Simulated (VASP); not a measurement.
# CdH4C4N2Cl2 (C2/m) in VASP: relaxation of cell and atoms with PBE+D3(BJ)

Aim: the relaxation of cell and atoms of CdH4C4N2Cl2 with PBE+D3(BJ).

Program: VASP 6.6.1. These are calculated values, not measurements. Logs are shortened: lines on timing, memory, paths and dates and some standing lists are left out, and cuts for length are marked.

**1. The cell of the first run**

Symmetry: C2/m, No. 12, monoclinic system. Conventional cell: a = 11.826 Å, b = 7.594 Å, c = 3.758 Å, α = 90.00°, β = 94.51°, γ = 90.00°. Within 3.4 Å of Cd (site symmetry 2/m) lie 2 N at 2.41 Å and 4 Cl at 2.64 Å and 4 H at 3.28 Å and 4 C at 3.31 Å. Within 1.5 Å of H (site symmetry 1) lie 1 C at 1.09 Å. C (site symmetry 1) has 1 H at 1.09 Å and 1 N at 1.34 Å and 1 C at 1.39 Å within 1.5 Å. N (site symmetry 2) has 2 C at 1.34 Å within 1.8 Å. Within 3.8 Å of Cl (site symmetry m) lie 2 Cd at 2.64 Å and 8 H at 2.75 to 3.70 Å and 6 C at 3.51 to 3.61 Å and 4 N at 3.57 Å and 3 Cl at 3.70 to 3.76 Å.

**2. Relaxation of cell and atoms, PBE+D3(BJ)**

Input file INCAR:

```
PREC     = Accurate       # precision mode
ENCUT    = 600            # plane-wave cutoff, eV
EDIFF    = 1E-6           # SCF threshold, eV
ISMEAR   = 0              # smearing method
SIGMA    = 0.02           # smearing width, eV
LREAL    = F              # projectors in reciprocal space
LASPH    = T              # aspherical terms in the spheres
NELM     = 100            # most SCF steps
ALGO     = Normal         # electronic algorithm
ISIF     = 3              # what is computed and relaxed
LWAVE    = F              # write WAVECAR
LCHARG   = F              # write CHGCAR
GGA      = PE             # functional
IVDW     = 12             # dispersion correction
IBRION   = 2              # ionic algorithm
NSW      = 90             # ionic steps
EDIFFG   = -0.02          # ionic threshold
```

Input file KPOINTS:

```
Automatic mesh
0
Gamma
  4 4 6
```

Input file POSCAR:

```
CdH4C4N2Cl2
1.0
    5.9126787608     -3.7969980640     -0.0511371365
    5.9126787608      3.7969980640     -0.0511371365
   -0.2628885997      0.0000000000      3.7489565450
Cd H C N Cl
1 4 4 2 2
Direct
    0.0000000000      0.0000000000      0.0000000000
    0.1717417437      0.5033077186      0.1770012946
    0.4966922814      0.8282582563      0.8229987054
    0.8282582563      0.4966922814      0.8229987054
    0.5033077186      0.1717417437      0.1770012946
    0.3184359003      0.5019326907      0.0960784091
    0.4980673093      0.6815640997      0.9039215909
    0.6815640997      0.4980673093      0.9039215909
    0.5019326907      0.3184359003      0.0960784091
    0.3172029847      0.6827970153      0.0000000000
    0.6827970153      0.3172029847      0.0000000000
    0.8430180580      0.8430180580      0.4609041320
    0.1569819420      0.1569819420      0.5390958680
```

Potentials or basis: VASP PAW PBE potentials, release 64 (Cd, H, C, N, Cl).

On the command line:

```bash
cat potpaw_PBE.64/Cd/POTCAR potpaw_PBE.64/H/POTCAR potpaw_PBE.64/C/POTCAR potpaw_PBE.64/N/POTCAR potpaw_PBE.64/Cl/POTCAR > POTCAR
mpirun -np 1 vasp_std > vasp.out
```

OUTCAR:

```text
PREC = Accurate
   ENCUT = 600
   EDIFF = 1E-6
   ISMEAR = 0
   LREAL = F
   LASPH = T
   NELM = 100
   ISIF = 3
   GGA = PE
   IVDW = 12
   IBRION = 2
   NSW = 90
   EDIFFG = -0.02
 IVDW          = 12

 ion  position               nearest neighbor table
   1  0.000  0.000  0.000-  10 2.41  11 2.41  12 2.64  13 2.64  13 2.64  12 2.64
   2  0.172  0.503  0.177-   6 1.09
   3  0.497  0.828  0.823-   7 1.09
   4  0.828  0.497  0.823-   8 1.09
   5  0.503  0.172  0.177-   9 1.09
   6  0.318  0.502  0.096-   2 1.09  10 1.34   9 1.39
   7  0.498  0.682  0.904-   3 1.09  10 1.34   8 1.39
   8  0.682  0.498  0.904-   4 1.09  11 1.34   7 1.39
   9  0.502  0.318  0.096-   5 1.09  11 1.34   6 1.39
  10  0.317  0.683  0.000-   6 1.34   7 1.34   1 2.41
  11  0.683  0.317  0.000-   8 1.34   9 1.34   1 2.41
  12  0.843  0.843  0.461-   1 2.64   1 2.64
  13  0.157  0.157  0.539-   1 2.64   1 2.64

  LATTYP: Found a base centered monoclinic cell.
 ALAT       =    11.8257997844
 B/A-ratio  =     0.6421549719
 C/A-ratio  =     0.3177935190
 COS(beta)  =    -0.0785759663

  Lattice vectors:

 A1 = (   5.9126787608,  -3.7969980640,  -0.0511371365)
 A2 = (   5.9126787608,   3.7969980640,  -0.0511371365)
 A3 = (  -0.2628885997,   0.0000000000,   3.7489565450)

Analysis of symmetry for initial positions (statically):
=====================================================================
 Subroutine PRICEL returns:
 Original cell was already a primitive cell.

 Routine SETGRP: Setting up the symmetry group for a
 base centered monoclinic supercell.

 Subroutine GETGRP returns: Found  4 space group operations
 (whereof  4 operations were pure point group operations)
 out of a pool of  4 trial point group operations.

The static configuration has the point symmetry C_2h.

Analysis of symmetry for dynamics (positions and initial velocities):
=====================================================================
 Subroutine PRICEL returns:
 Original cell was already a primitive cell.

 Routine SETGRP: Setting up the symmetry group for a
 base centered monoclinic supercell.

 Subroutine GETGRP returns: Found  4 space group operations
 (whereof  4 operations were pure point group operations)
 out of a pool of  4 trial point group operations.

The dynamic configuration has the point symmetry C_2h.

 Subroutine INISYM returns: Found  4 space group operations
 (whereof  4 operations are pure point group operations),
 and found     1 'primitive' translations

----------------------------------------------------------------------------------------

                                     Primitive cell

  volume of cell :     168.2293

  direct lattice vectors                    reciprocal lattice vectors
     5.912678761 -3.796998064 -0.051137136     0.084615357 -0.131682975  0.005933494
     5.912678761  3.796998064 -0.051137136     0.084615357  0.131682975  0.005933494
    -0.262888600  0.000000000  3.748956545     0.002308369  0.000000000  0.266902759

  length of vectors
     7.027060512  7.027060512  3.758162529     0.156637705  0.156637705  0.266912741

  position of ions in fractional coordinates (direct lattice)
     0.000000000  0.000000000  0.000000000
     0.171741744  0.503307719  0.177001295
     0.496692281  0.828258256  0.822998705
     0.828258256  0.496692281  0.822998705
     0.503307719  0.171741744  0.177001295
     0.318435900  0.501932691  0.096078409
     0.498067309  0.681564100  0.903921591
     0.681564100  0.498067309  0.903921591
     0.501932691  0.318435900  0.096078409
     0.317202985  0.682797015  0.000000000
     0.682797015  0.317202985  0.000000000
     0.843018058  0.843018058  0.460904132
     0.156981942  0.156981942  0.539095868

  ion indices of the primitive-cell ions
   primitive index   ion index
                 1           1
                 2           2
                 3           3
                 4           4
                 5           5
                 6           6
                 7           7
                 8           8
                 9           9
                10          10
                11          11
                12          12
                13          13

----------------------------------------------------------------------------------------

 KPOINTS: Automatic mesh

Automatic generation of k-mesh.
 Grid dimensions read from file:
 generate k-points for:    4    4    6

 Generating k-lattice:

  Cartesian coordinates                     Fractional coordinates (reciprocal lattice)
     0.021153839 -0.032920744  0.001483374     0.250000000  0.000000000  0.000000000
     0.021153839  0.032920744  0.001483374     0.000000000  0.250000000  0.000000000
     0.000384728  0.000000000  0.044483793     0.000000000  0.000000000  0.166666667

  Length of vectors
     0.039159426  0.039159426  0.044485457

  Shift w.r.t. Gamma in fractional coordinates (k-lattice)
     0.000000000  0.000000000  0.000000000

 Subroutine IBZKPT returns following result:
 ===========================================

 Found     34 irreducible k-points:

 Following reciprocal coordinates:
            Coordinates               Weight
  0.000000  0.000000  0.000000      1.000000
  0.250000 -0.000000  0.000000      4.000000
  0.500000 -0.000000  0.000000      2.000000
  0.250000  0.250000  0.000000      2.000000
  0.500000  0.250000 -0.000000      4.000000
 -0.250000  0.250000  0.000000      2.000000
[... 16 lines left out ...]
  0.500000  0.250000  0.333333      4.000000
 -0.250000  0.250000  0.333333      4.000000
 [... further k-points ...]
   k-points           NKPTS =     34   k-points in BZ     NKDIM =     34   number of bands    NBANDS=     35
   number of dos      NEDOS =    301   number of ions     NIONS =     13
   total plane-waves  NPLWV =  94080
   dimension x,y,z NGX =    56 NGY =   56 NGZ =   30
   dimension x,y,z NGXF=   112 NGYF=  112 NGZF=   60
   ions per type =               1   4   4   2   2
   NGX,Y,Z   is equivalent  to a cutoff of  13.25, 13.25, 13.27 a.u.
   NGXF,Y,Z  is equivalent  to a cutoff of  26.50, 26.50, 26.54 a.u.
 SYSTEM =  unknown system
   PREC   = accura    normal or accurate (medium, high low for compatibility)
   ISTART =      0    job   : 0-new  1-cont  2-samecut
   ICHARG =      2    charge: 1-file 2-atom 10-const
   ISPIN  =      1    spin polarized calculation?
   LNONCOLLINEAR =      F non collinear calculations
   LSORBIT =      F    spin-orbit coupling
   LASPH  =      T    aspherical Exc in radial PAW
   ENCUT  =  600.0 eV  44.10 Ry    6.64 a.u.  14.03 14.03  7.51*2*pi/ulx,y,z
   NELM   =    100;   NELMIN=  2; NELMDL= -5     # of ELM steps
   EDIFF  = 0.1E-05   stopping-criterion for ELM
   LREAL  =      F    real-space projection
   EDIFFG = -.2E-01   stopping-criterion for IOM
   NSW    =     90    number of steps for IOM
   IBRION =      2    ionic relax: 0-MD 1-quasi-New 2-CG
   NFREE  =      1    steps in history (QN), initial steepest desc. (CG)
   ISIF   =      3    stress and relaxation
   ISYM   =      2    0-nonsym 1-usesym 2-fastsym
   POTIM  = 0.5000    time-step for ionic-motion
   TEBEG  =    0.0;   TEEND  =   0.0 temperature during run
   PSTRESS=    0.0 pullay stress
   NELECT =      56.0000    total number of electrons
   NUPDOWN=      -1.0000    fix difference up-down
   EMIN   =  10.00;   EMAX   =-10.00  energy-range for DOS
   EFERMI =   0.00;   METHOD = LEGACY
   ISMEAR =     0;   SIGMA  =   0.02  broadening in eV -4-tet -1-fermi 0-gaus
   EFERMI_NEDOS =   21; number of points for ismear=-14 and -15
   IALGO  =     38    algorithm
   IMIX   =      4    mixing-type and parameters
     AMIX     =   0.40;   BMIX     =  1.00
     AMIX_MAG =   1.60;   BMIX_MAG =  1.00
  volume/ion in A,a.u.               =      12.94        87.33
  Fermi-wavevector in a.u.,A,eV,Ry     =   1.134585  2.144054 17.514545  1.287283
  Thomas-Fermi vector in A             =   2.271289
   LORBIT       =      0    0 simple, 1 ext, 2 COOP (PROOUT), +10 PAW based schemes
   GGA     = PE    functional components
   LHFCALC =     F    Hartree Fock is set to
   AEXX    =    0.0000 exact exchange contribution
   IVDW    =    12    specifies the selected vdW correction
   LEPSILON=     F    determine dielectric tensor
   LRPA    =     F    only Hartree local field effects (RPA)
 conjugate gradient relaxation of ions
 non-spin polarized calculation
 Gauss-broadening in eV      SIGMA  =   0.02
  energy-cutoff  :      600.00
  volume of cell :      168.23
 maximum number of plane-waves:      5639
   NGX = 29   NGY = 29   NGZ = 15

--------------------------------------- Ionic step        1  -------------------------------------------

 number of electron      55.9999997 magnetization

 Free energy of the ion-electron system (eV)
  ---------------------------------------------------
  ext. energy  EPLUGINS =         0.00000000
  ---------------------------------------------------
  free energy    TOTEN  =       -74.67880543 eV

  energy without entropy =      -74.67880543  energy(sigma->0) =      -74.67880543

------------------------ aborting loop because EDIFF is reached ----------------------------------------

 Edisp (eV)   -1.51393

 E8    (eV) :    -0.4664

  FORCE on cell =-STRESS in cart. coord.  units (eV):
  Direction    XX          YY          ZZ          XY          YZ          ZX
  --------------------------------------------------------------------------------------
  -------------------------------------------------------------------------------------
  Total       0.03234     0.03150     0.12317     0.00000     0.00000    -0.05913
  in kB       0.30798     0.29997     1.17303     0.00000     0.00000    -0.56315
  external pressure =        0.59 kB  Pullay stress =        0.00 kB
[... 130 lines left out ...]
  FREE ENERGIE OF THE ION-ELECTRON SYSTEM (eV)
  ---------------------------------------------------
  free  energy   TOTEN  =       -76.1930762265 eV

  energy  without entropy=      -76.1930762265  energy(sigma->0) =      -76.19307623

 E-fermi :  -0.0006     XC(G=0):  -8.6423

 val. band max:       -0.1252947729   @ k =   0.0000   0.0000   0.0000
 cond. band min:       2.4018346394   @ k =   0.5000   0.5000   0.5000
 fundamental gap:      2.5271294123
 Fermi energy:        -0.0006074991

 k-point     1 :       0.0000    0.0000    0.0000
  band No.  band energies     occupation
      1     -19.4488      2.00000
      2     -17.5560      2.00000
      3     -13.9827      2.00000
      4     -13.3746      2.00000
      5     -13.0903      2.00000
      6     -11.0732      2.00000
[... 901 lines left out ...]
     34       7.4234      0.00000
     35       8.1099      0.00000

 [... further k-points ...]

[... ionic steps 4 to 19 ...]

--------------------------------------- Ionic step       20  -------------------------------------------

 number of electron      55.9999996 magnetization

------------------------ aborting loop because EDIFF is reached ----------------------------------------

 Edisp (eV)   -1.52707

 E8    (eV) :    -0.4706
[... 91 lines left out ...]
  energy  without entropy=      -76.1952894328  energy(sigma->0) =      -76.19528943

--------------------------------------- Ionic step       22  -------------------------------------------

 number of electron      55.9999996 magnetization

 Free energy of the ion-electron system (eV)
  ---------------------------------------------------
  ext. energy  EPLUGINS =         0.00000000
  ---------------------------------------------------
  free energy    TOTEN  =       -74.66792613 eV

  energy without entropy =      -74.66792613  energy(sigma->0) =      -74.66792613

 E-fermi :   0.0686     XC(G=0):  -8.6816

 val. band max:       -0.0710795027   @ k =   0.0000   0.0000   0.0000
 cond. band min:       2.4516118574   @ k =   0.5000   0.5000   0.5000
 fundamental gap:      2.5226913601
 Fermi energy:         0.0686017788

 k-point     1 :       0.0000    0.0000    0.0000
  band No.  band energies     occupation
      1     -19.4010      2.00000
      2     -17.5129      2.00000
      3     -13.9288      2.00000
      4     -13.3266      2.00000
      5     -13.0379      2.00000
      6     -11.0326      2.00000
[... 901 lines left out ...]
     34       7.4883      0.00000
     35       8.1832      0.00000

 [... further k-points ...]

------------------------ aborting loop because EDIFF is reached ----------------------------------------

 Edisp (eV)   -1.52740

 E8    (eV) :    -0.4707

  FORCE on cell =-STRESS in cart. coord.  units (eV):
  Direction    XX          YY          ZZ          XY          YZ          ZX
  --------------------------------------------------------------------------------------
  -------------------------------------------------------------------------------------
  Total      -0.04788     0.07907     0.01842     0.00000     0.00000    -0.00259
  in kB      -0.45983     0.75929     0.17691     0.00000     0.00000    -0.02488
  external pressure =        0.16 kB  Pullay stress =        0.00 kB
[... 28 lines left out ...]
  FREE ENERGIE OF THE ION-ELECTRON SYSTEM (eV)
  ---------------------------------------------------
  free  energy   TOTEN  =       -76.1953225687 eV

  energy  without entropy=      -76.1953225687  energy(sigma->0) =      -76.19532257

 reached required accuracy - stopping structural energy minimisation
```

Wall time 35 min (1 thread of Intel Xeon 8259CL, shared host); peak memory 0.51 GiB.

What came out:

```yaml
Free_energy: -76.1953 eV
Relaxed_volume: 12.83 Å³/atom
Relaxed_cell: a = 6.975 Å, b = 6.975 Å, c = 3.775 Å, α = 93.94°, β = 93.94°, γ = 65.70°
Space_group_after_relaxing_to_0.1_Å: C2/m (No. 12)
Energy_gained_by_relaxing: 0.2 meV/atom
Ionic_steps: 22
Pressure_after_relaxing: 0.0 GPa
Largest_force_after_relaxing: 0.015 eV/Å
Band_gap_on_the_k_mesh: 2.52 eV (least direct gap 2.77 eV)
Dispersion_energy_per_atom: -0.117 eV
```

Forces in eV/Å, atoms in the order of the input:
```
Cd   0.000  0.000  0.000
H    0.000 -0.010  0.008
H    0.000 -0.010 -0.008
H    0.000  0.010 -0.008
H    0.000  0.010  0.008
C   -0.001 -0.015 -0.002
C    0.001 -0.015  0.002
C    0.001  0.015  0.002
C   -0.001  0.015 -0.002
N    0.000  0.010  0.000
N    0.000 -0.010  0.000
Cl  -0.004  0.000 -0.005
Cl   0.004  0.000  0.005
```

Step by step:
| step | energy change (eV) | largest force (eV/Å) | pressure (GPa) | volume (Å³) |
| --- | --- | --- | --- | --- |
| 1 | 0.0000 | 0.1063 | 0.06 | 168.23 |
| 2 | 0.0024 | 0.2993 | -0.25 | 168.35 |
| 3 | -0.0003 | 0.0292 | -0.03 | 168.26 |
| 4 | -0.0007 | 0.0330 | -0.02 | 168.23 |
| 5 | -0.0009 | 0.0710 | 0.00 | 168.16 |
| 6 | -0.0010 | 0.0586 | 0.00 | 168.15 |
| 7 | -0.0012 | 0.0505 | -0.02 | 168.13 |
| 8 | -0.0011 | 0.1069 | -0.05 | 168.07 |
| 9 | -0.0012 | 0.0453 | -0.03 | 168.11 |
| 10 | -0.0013 | 0.0392 | -0.05 | 168.10 |
| 11 | -0.0014 | 0.0234 | -0.09 | 168.06 |
| 12 | -0.0015 | 0.0210 | -0.18 | 168.00 |
| 13 | -0.0016 | 0.0208 | -0.17 | 167.93 |
| 14 | -0.0019 | 0.0215 | -0.11 | 167.73 |
| 15 | -0.0022 | 0.0277 | 0.00 | 167.33 |
| 16 | -0.0020 | 0.0487 | 0.23 | 166.53 |
| 17 | -0.0023 | 0.0333 | 0.06 | 167.09 |
| 18 | -0.0025 | 0.0252 | 0.04 | 166.97 |
| 19 | -0.0025 | 0.0388 | 0.01 | 166.84 |
| 20 | -0.0025 | 0.0309 | 0.01 | 166.87 |
| 21 | -0.0026 | 0.0440 | 0.02 | 166.81 |
| 22 | -0.0026 | 0.0154 | 0.02 | 166.84 |

Final structure:
```
Cd H C N Cl
1.0
     5.85946   -3.78368   -0.06304
     5.85946    3.78368   -0.06304
    -0.26796    0.00000    3.76552
Cd H C N Cl
1 4 4 2 2
Direct
  0.00000 0.00000 0.00000
  0.16957 0.50390 0.17899
  0.49610 0.83043 0.82101
  0.83043 0.49610 0.82101
  0.50390 0.16957 0.17899
  0.31732 0.50147 0.09714
  0.49853 0.68268 0.90286
  0.68268 0.49853 0.90286
  0.50147 0.31732 0.09714
  0.31691 0.68309 0.00000
  0.68309 0.31691 0.00000
  0.84160 0.84160 0.45935
  0.15840 0.15840 0.54065
```

A k mesh can miss the band edges. As with any semilocal functional, this PBE gap is likely too small.
